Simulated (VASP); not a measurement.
# CaCdO4 (P1) in VASP: single point with r2SCAN

Aim: the single point of CaCdO4 with r2SCAN.

All numbers are computed with VASP 6.6.1; they aren't measurements. Logs are shortened: lines on timing, memory, paths and dates and some standing lists are left out, and cuts for length are marked.

## Step 1: The cell of the first run

The typed cell holds 12 atoms: a = 5.295 Å, b = 6.168 Å, c = 5.330 Å, α = 89.88°, β = 91.56°, γ = 89.94°.

## Step 2: Single point, r2SCAN

Contents of POSCAR:

```
CaCdO4
1.0
    5.2949659000      0.0028663000     -0.0019312700
    0.0033398400      6.1676455200      0.0067408800
   -0.1434997900      0.0057556800      5.3284275100
Ca Cd O
2 2 8
Direct
    0.9773273458      0.2910756934      0.3035331116
   -0.0253935985      0.6991688852      0.8057214294
    0.4703226951      0.4143176822      0.7853636433
    0.4758642290      0.6747644622      0.2872678677
    0.2114809390      0.5216142144      0.5348482392
    0.7283980791      0.4953769977      0.0492368125
    0.7289387412      0.4979490909      0.5422870078
    0.2173341034      0.4732380255      1.0405347167
    0.0977225505      0.0379467291      0.6345198357
    0.8600910304     -0.0000815407      0.5622185517
    0.9952772473      0.9223430277      0.1795756409
    0.2301116376      0.9737387325      0.2534421434
```

Contents of INCAR.step1:

```
PREC = Accurate ; ENCUT = 520
ISMEAR = 0 ; SIGMA = 0.0454
LREAL = F ; LASPH = T
NELM = 100 ; NBANDS = 58
GGA = PE ; ALGO = Normal
EDIFF = 1E-4 ; LWAVE = T
LCHARG = F
```

Contents of INCAR.step2:

```
PREC = Accurate ; ENCUT = 520
EDIFF = 1E-6 ; ISMEAR = 0
SIGMA = 0.0454 ; LREAL = F
LASPH = T ; NELM = 100
ALGO = Normal ; ISIF = 2
LWAVE = F ; LCHARG = F
METAGGA = R2SCAN ; LMIXTAU = T
NBANDS = 58 ; ISTART = 1
```

Contents of KPOINTS:

```
Automatic mesh
0
Gamma
  4 3 4
  0.5 0 0
```

Potentials or basis: VASP PAW PBE potentials, release 64 (Ca_sv, Cd, O).

Command:

```
$ cat potpaw_PBE.64/Ca_sv/POTCAR potpaw_PBE.64/Cd/POTCAR potpaw_PBE.64/O/POTCAR > POTCAR
$ cp INCAR.step1 INCAR
$ mpirun -np 1 vasp_std > vasp.out
$ cp INCAR.step2 INCAR
$ mpirun -np 1 vasp_std > vasp.out
```

OUTCAR:

```text
PREC = Accurate
   ENCUT = 520
   EDIFF = 1E-6
   ISMEAR = 0
   LREAL = F
   LASPH = T
   NELM = 100
   ISIF = 2
   METAGGA = R2SCAN
   ISTART = 1

 ion  position               nearest neighbor table
   1  0.977  0.291  0.304-   8 2.22   5 2.24   6 2.25   7 2.25  10 2.36  11 2.37  12 2.39   9 2.43

   2  0.975  0.699  0.806-   5 2.23   6 2.25   8 2.25   7 2.26  10 2.33   9 2.38  11 2.42   3 3.16
                             3 3.20
   3  0.470  0.414  0.785-   8 1.97   7 1.98   5 2.00   6 2.00   4 3.10   4 3.12   2 3.16   2 3.20

   4  0.476  0.675  0.287-   5 2.17   6 2.17   7 2.17   8 2.25  12 2.26   3 3.10   3 3.12
   5  0.211  0.522  0.535-   3 2.00   4 2.17   2 2.23   1 2.24
   6  0.728  0.495  0.049-   3 2.00   4 2.17   2 2.25   1 2.25
   7  0.729  0.498  0.542-   3 1.98   4 2.17   1 2.25   2 2.26
   8  0.217  0.473  0.041-   3 1.97   1 2.22   2 2.25   4 2.25
   9  0.098  0.038  0.635-  10 1.33   2 2.38   1 2.43
  10  0.860  1.000  0.562-   9 1.33   2 2.33   1 2.36
  11  0.995  0.922  0.180-  12 1.33   1 2.37   2 2.42
  12  0.230  0.974  0.253-  11 1.33   4 2.26   1 2.39

  LATTYP: Found a triclinic cell.
 ALAT       =     7.4100768968
 B/A-ratio  =     0.7145630338
 C/A-ratio  =     0.8323328076
 COS(alpha) =     0.0010824355
 COS(beta)  =     0.0023256289
 COS(gamma) =     0.6949356912

  Lattice vectors:

 A1 = (   5.1514661100,   0.0086219800,   5.3264962400)
 A2 = (   5.2949659000,   0.0028663000,  -0.0019312700)
 A3 = (   0.0033398400,   6.1676455200,   0.0067408800)

Analysis of symmetry for initial positions (statically):
=====================================================================
 Subroutine PRICEL returns:
 Original cell was already a primitive cell.

 Routine SETGRP: Setting up the symmetry group for a
 triclinic supercell.

 Subroutine GETGRP returns: Found  1 space group operations
 (whereof  1 operations were pure point group operations)
 out of a pool of  2 trial point group operations.

The static configuration has the point symmetry C_1 .

Analysis of symmetry for dynamics (positions and initial velocities):
=====================================================================
 Subroutine PRICEL returns:
 Original cell was already a primitive cell.

 Routine SETGRP: Setting up the symmetry group for a
 triclinic supercell.

 Subroutine GETGRP returns: Found  1 space group operations
 (whereof  1 operations were pure point group operations)
 out of a pool of  2 trial point group operations.

The dynamic configuration has the point symmetry C_1 .

 Subroutine INISYM returns: Found  1 space group operations
 (whereof  1 operations are pure point group operations),
 and found     1 'primitive' translations

----------------------------------------------------------------------------------------

                                     Primitive cell

  volume of cell :     174.0110

  direct lattice vectors                    reciprocal lattice vectors
     5.294965900  0.002866300 -0.001931270     0.188860542 -0.000107829  0.005086317
     0.003339840  6.167645520  0.006740880    -0.000087833  0.162136667 -0.000177503
    -0.143499790  0.005755680  5.328427510     0.000068563 -0.000205155  0.187674697

  length of vectors
     5.294967028  6.167650108  5.330362562     0.188929052  0.162136788  0.187674822

  position of ions in fractional coordinates (direct lattice)
     0.977327346  0.291075693  0.303533112
     0.974606401  0.699168885  0.805721429
     0.470322695  0.414317682  0.785363643
     0.475864229  0.674764462  0.287267868
     0.211480939  0.521614214  0.534848239
     0.728398079  0.495376998  0.049236812
     0.728938741  0.497949091  0.542287008
     0.217334103  0.473238026  0.040534717
     0.097722551  0.037946729  0.634519836
     0.860091030  0.999918459  0.562218552
     0.995277247  0.922343028  0.179575641
     0.230111638  0.973738733  0.253442143

  ion indices of the primitive-cell ions
   primitive index   ion index
                 1           1
                 2           2
                 3           3
                 4           4
                 5           5
                 6           6
                 7           7
                 8           8
                 9           9
                10          10
                11          11
                12          12

----------------------------------------------------------------------------------------

 KPOINTS: Automatic mesh

Automatic generation of k-mesh.
 Grid dimensions read from file:
 generate k-points for:    4    3    4

 Generating k-lattice:

  Cartesian coordinates                     Fractional coordinates (reciprocal lattice)
     0.047215136 -0.000026957  0.001271579     0.250000000 -0.000000000  0.000000000
    -0.000029278  0.054045556 -0.000059168    -0.000000000  0.333333333  0.000000000
     0.000017141 -0.000051289  0.046918674     0.000000000  0.000000000  0.250000000

  Length of vectors
     0.047232263  0.054045596  0.046918705

  Shift w.r.t. Gamma in fractional coordinates (k-lattice)
     0.500000000  0.000000000  0.000000000

 Subroutine IBZKPT returns following result:
 ===========================================

 Found     24 irreducible k-points:

 Following reciprocal coordinates:
            Coordinates               Weight
  0.125000 -0.000000  0.000000      2.000000
  0.375000  0.000000  0.000000      2.000000
  0.125000  0.333333  0.000000      2.000000
  0.375000  0.333333  0.000000      2.000000
 -0.375000  0.333333 -0.000000      2.000000
 -0.125000  0.333333 -0.000000      2.000000
[... 16 lines left out ...]
 -0.375000  0.333333  0.500000      2.000000
 -0.125000  0.333333  0.500000      2.000000
   k-points           NKPTS =     24   k-points in BZ     NKDIM =     24   number of bands    NBANDS=     58
   number of dos      NEDOS =    301   number of ions     NIONS =     12
   total plane-waves  NPLWV =  76800
   dimension x,y,z NGX =    40 NGY =   48 NGZ =   40
   dimension x,y,z NGXF=    80 NGYF=   96 NGZF=   80
   ions per type =               2   2   8
   NGX,Y,Z   is equivalent  to a cutoff of  12.56, 12.94, 12.48 a.u.
   NGXF,Y,Z  is equivalent  to a cutoff of  25.12, 25.88, 24.95 a.u.
 SYSTEM =  unknown system
   PREC   = accura    normal or accurate (medium, high low for compatibility)
   ISTART =      1    job   : 0-new  1-cont  2-samecut
   ICHARG =      0    charge: 1-file 2-atom 10-const
   ISPIN  =      1    spin polarized calculation?
   LNONCOLLINEAR =      F non collinear calculations
   LSORBIT =      F    spin-orbit coupling
   LASPH  =      T    aspherical Exc in radial PAW
   ENCUT  =  520.0 eV  38.22 Ry    6.18 a.u.   9.85 11.47  9.91*2*pi/ulx,y,z
   NELM   =    100;   NELMIN=  2; NELMDL=  0     # of ELM steps
   EDIFF  = 0.1E-05   stopping-criterion for ELM
   LREAL  =      F    real-space projection
   EDIFFG = 0.1E-04   stopping-criterion for IOM
   NSW    =      0    number of steps for IOM
   IBRION =     -1    ionic relax: 0-MD 1-quasi-New 2-CG
   NFREE  =      0    steps in history (QN), initial steepest desc. (CG)
   ISIF   =      2    stress and relaxation
   ISYM   =      2    0-nonsym 1-usesym 2-fastsym
   POTIM  = 0.5000    time-step for ionic-motion
   TEBEG  =    0.0;   TEEND  =   0.0 temperature during run
   PSTRESS=    0.0 pullay stress
   NELECT =      92.0000    total number of electrons
   NUPDOWN=      -1.0000    fix difference up-down
   EMIN   =  10.00;   EMAX   =-10.00  energy-range for DOS
   EFERMI =   0.00;   METHOD = LEGACY
   ISMEAR =     0;   SIGMA  =   0.05  broadening in eV -4-tet -1-fermi 0-gaus
   EFERMI_NEDOS =   21; number of points for ismear=-14 and -15
   IALGO  =     38    algorithm
   IMIX   =      4    mixing-type and parameters
     AMIX     =   0.40;   BMIX     =  1.00
     AMIX_MAG =   1.60;   BMIX_MAG =  1.00
  volume/ion in A,a.u.               =      14.50        97.86
  Fermi-wavevector in a.u.,A,eV,Ry     =   1.323768  2.501559 23.842327  1.752362
  Thomas-Fermi vector in A             =   2.453352
   LORBIT       =      0    0 simple, 1 ext, 2 COOP (PROOUT), +10 PAW based schemes
   METAGGA = R2SCAN    functional components
   LHFCALC =     F    Hartree Fock is set to
   AEXX    =    0.0000 exact exchange contribution
   IVDW    =     0    specifies the selected vdW correction
   LEPSILON=     F    determine dielectric tensor
   LRPA    =     F    only Hartree local field effects (RPA)
 non-spin polarized calculation
 Gauss-broadening in eV      SIGMA  =   0.05
  energy-cutoff  :      520.00
  volume of cell :      174.01
 maximum number of plane-waves:      4712
   NGX = 19   NGY = 23   NGZ = 19

 number of electron      91.9999996 magnetization

 Free energy of the ion-electron system (eV)
  ---------------------------------------------------
  ext. energy  EPLUGINS =         0.00000000
  ---------------------------------------------------
  free energy    TOTEN  =      -115.15560710 eV

  energy without entropy =     -115.15490684  energy(sigma->0) =     -115.15525697

 E-fermi :   0.8245     XC(G=0): -10.1088

 val. band max:        0.7729439698   @ k =   0.1250  -0.3333   0.2500
 cond. band min:       0.8787066317   @ k =   0.1250  -0.0000   0.0000
 fundamental gap:      0.1057626619
 Fermi energy:         0.8245441419

 k-point     1 :       0.1250   -0.0000    0.0000
  band No.  band energies     occupation
      1     -38.3012      2.00000
      2     -38.1240      2.00000
      3     -24.7288      2.00000
      4     -23.9021      2.00000
      5     -19.2594      2.00000
      6     -19.1488      2.00000
[... 50 lines left out ...]
     57       9.1326      0.00000
     58       9.4408      0.00000

 k-point     2 :       0.3750    0.0000    0.0000
  band No.  band energies     occupation
      1     -38.3011      2.00000
      2     -38.1239      2.00000
      3     -24.7269      2.00000
      4     -23.9028      2.00000
      5     -19.2941      2.00000
      6     -19.1316      2.00000
[... 1337 lines left out ...]
      2     -38.1249      2.00000
      3     -24.7022      2.00000
      4     -23.9411      2.00000
      5     -19.2151      2.00000
      6     -19.1405      2.00000
[... 50 lines left out ...]
     57       9.3366      0.00000
     58       9.5433      0.00000

------------------------ aborting loop because EDIFF is reached ----------------------------------------

  FORCE on cell =-STRESS in cart. coord.  units (eV):
  Direction    XX          YY          ZZ          XY          YZ          ZX
  --------------------------------------------------------------------------------------
  -------------------------------------------------------------------------------------
  Total       14.9123913      7.0228903     15.5395698      0.1119561     -1.5007379     -0.3779384
  in kB      137.3033561     64.6620914    143.0779970      1.0308175    -13.8177944     -3.4798047
  external PRESSURE =     115.0144815 kB  Pullay stress =       0.0000000 kB

 VOLUME and BASIS-vectors are now :
 -----------------------------------------------------------------------------
  energy-cutoff  :      520.00
  volume of cell :      174.01
      direct lattice vectors                 reciprocal lattice vectors
     5.294965900  0.002866300 -0.001931270     0.188860542 -0.000107829  0.005086317
     0.003339840  6.167645520  0.006740880    -0.000087833  0.162136667 -0.000177503
    -0.143499790  0.005755680  5.328427510     0.000068563 -0.000205155  0.187674697

 POSITION                                       TOTAL-FORCE (eV/Angst)
 -----------------------------------------------------------------------------------
      5.13233      1.79980      1.61743        -0.019937     -0.044758     -0.020472
      5.04722      4.31966      4.29606        -0.002836      0.082787      0.040962
      2.37903      2.56123      4.18664        -0.005070     -0.399326     -0.035767
      2.48072      4.16473      1.53432         0.015873      0.197563     -0.037897
      1.04478      3.22082      2.85301        -0.202109      0.053172     -0.122019
      3.85143      3.05768      0.26429         0.191330      0.027385      0.138617
      3.78355      3.07638      2.89149         0.241905      0.041191     -0.141541
      1.14654      2.91962      0.21876        -0.214821      0.023509      0.179450
      0.42651      0.23797      3.38106         0.586949      0.123210      0.196529
      4.47681      6.17284      3.00082        -0.597074     -0.099130     -0.181965
      5.24727      5.69257      0.96115        -0.527217     -0.153107     -0.172652
      1.18532      6.00779      1.35657         0.533008      0.147505      0.156754
 -----------------------------------------------------------------------------------
    total drift:                                0.001735     -0.000060      0.000885

  FREE ENERGIE OF THE ION-ELECTRON SYSTEM (eV)
  ---------------------------------------------------
  free  energy   TOTEN  =      -115.1556071008 eV

  energy  without entropy=     -115.1549068428  energy(sigma->0) =     -115.15525697
```

Wall time 8.7 min (1 thread of Intel Xeon 6975P-C (Granite Rapids), shared host); peak memory 0.41 GiB.

What came out:

| Property | Result |
| --- | --- |
| Free energy | -115.1556 eV |
| Pressure | 11.5 GPa |
| Largest force | 0.632 eV/Å |
| Band gap on the k mesh | zero (bands 46 and 47 overlap by 0.32 eV) |

Forces on the atoms (eV/Å):
```
Ca  -0.020 -0.045 -0.020
Ca  -0.003  0.083  0.041
Cd  -0.005 -0.399 -0.036
Cd   0.016  0.198 -0.038
O   -0.202  0.053 -0.122
O    0.191  0.027  0.139
O    0.242  0.041 -0.142
O   -0.215  0.024  0.179
O    0.587  0.123  0.197
O   -0.597 -0.099 -0.182
O   -0.527 -0.153 -0.173
O    0.533  0.148  0.157
```

Stress tensor (GPa, compression positive):
```
13.73  0.10 -0.35
 0.10  6.47 -1.38
-0.35 -1.38 14.31
```

Caveat: the cell stands under pressure; semilocal functionals underestimate gaps, so a narrow gap can read as zero; the PAW data sets were made with another functional, which shifts forces and pressure a little.
